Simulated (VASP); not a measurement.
SrBrCl, 3 atoms in the cell. The cell holds a slab with vacuum, 3 atoms: a = 4.238 Å, b = 4.238 Å, c = 32.000 Å, α = 90.00°, β = 90.00°, γ = 120.00°. 

```yaml
Program: VASP 6.6.1
Task: single point
Functional: PBE
Dispersion: D3(BJ)
Potentials_or_basis: VASP PAW PBE potentials, release 64 (Sr_sv, Cl, Br)
Cutoff: 400 eV
k_mesh: 6 × 6 × 1
Occupations: gaussian, width 0.02 eV
Spin: no spin polarisation
Dipole_correction: yes
Further_INCAR_settings: ALGO = Normal; EDIFF = 1e-06; NBANDS = 19; NELMDL = -8
```

Potentials or basis: VASP PAW PBE potentials, release 64 (Sr_sv, Cl, Br).

The run is started by

```bash
$ cat potpaw_PBE.64/Sr_sv/POTCAR potpaw_PBE.64/Cl/POTCAR potpaw_PBE.64/Br/POTCAR > POTCAR
$ mpirun -np 1 vasp_std > vasp.out
```

Hardware: 1 thread of Intel Xeon 8259CL, with other jobs on the host.

Q: Estimate the wall time of this run.

A: Wall time 2.8 min on 1 thread of Intel Xeon 8259CL, with other jobs on the host, peak memory 0.4 GiB. Counts: scf iterations 26, k points 7.
